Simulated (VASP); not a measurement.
**MgSi: single point with LDA**

The system is MgSi.

```
Mg Si
1.0
     4.44475    0.00000    0.00000
     0.00000    3.61767    0.00000
    -1.83150    0.00000    4.79113
Mg Si
2 2
Direct
  0.65942 0.75000 0.28348
  0.34058 0.25000 0.71652
  0.12346 0.25000 0.15314
  0.87654 0.75000 0.84686
```

```
Program             : VASP 6.6.1
Task                : single point
Functional          : LDA
Potentials or basis : VASP PAW LDA potentials, release 64 (Mg, Si)
Cutoff              : 600 eV
k mesh              : 6 × 7 × 6
Occupations         : methfessel-paxton, width 0.1 eV
Spin                : no spin polarisation
```

```json
{
  "Pressure": "-3.2 GPa",
  "Largest force": "0.086 eV/Å",
  "Band gap on the k mesh": "zero (band 6 reaches 6.06 eV, above the bottom of band 7 at 4.08 eV)"
}
```

Forces on the atoms (eV/Å):
```
Mg   0.056  0.000  0.013
Mg  -0.056  0.000 -0.013
Si  -0.081  0.000 -0.031
Si   0.081  0.000  0.031
```

Stress tensor (GPa, compression positive):
```
-3.77  0.00 -0.34
 0.00 -3.20  0.00
-0.34  0.00 -2.76
```

Levels at points of the mesh, in eV from the Fermi level:
```
           k point  band 4  band 5  band 6  band 7  band 8  band 9
(0.00, 0.00, 0.00)   -2.67   -1.38   -1.14    0.65    1.42    1.67
(0.50, 0.00, 0.00)   -2.96   -0.95   -0.46    1.38    2.54    3.13
(0.00, 0.00, 0.50)   -1.59   -1.11   -0.14    1.56    2.78    2.95
(0.50, 0.00, 0.50)   -3.98   -0.94    1.07    2.22    2.98    4.01
```

It took 100 s on 1 thread of Intel Xeon 8259CL, with other jobs on the host, peak memory 0.24 GiB.
